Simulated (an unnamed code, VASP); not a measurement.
**One calculation of TePb, two programs**

```
Pb Te
1.0
     0.00000    3.21951    3.21951
     3.21951    0.00000    3.21951
     3.21951    3.21951    0.00000
Pb Te
1 1
Direct
  0.00000 0.00000 0.00000
  0.25000 0.25000 0.25000
```

Alike in both runs: task relaxation of cell and atoms; functional PBE; k mesh 10 × 10 × 10; occupations fermi-dirac, width 0.05 eV; no spin polarisation.

|  | VASP | unnamed code |
| --- | --- | --- |
| version | VASP 6.6.1 | unnamed code |
| potentials or method | VASP PAW PBE potentials, release 64 (Pb_d, Te) | PAW with the unnamed code's default frozen-core files, scalar-relativistic |
| plane-wave cutoff (eV) | 600 | 420 |
| valence electrons in the cell | 20 | 30 |

```csv
,VASP,unnamed code,unnamed code less VASP
relaxed volume (Å³/atom),49.32,49.33,+0.010
relaxed length of the cell vector where the two differ most in proportion (Å),5.186,5.186,+0.0003
```

VASP's potentials hold 20 valence electrons a cell and the unnamed code's 30, so a difference there can come from the potentials and not from the codes.

Neither program's run includes spin-orbit coupling. Noted on VASP's run: the volume moved by over 15 %.
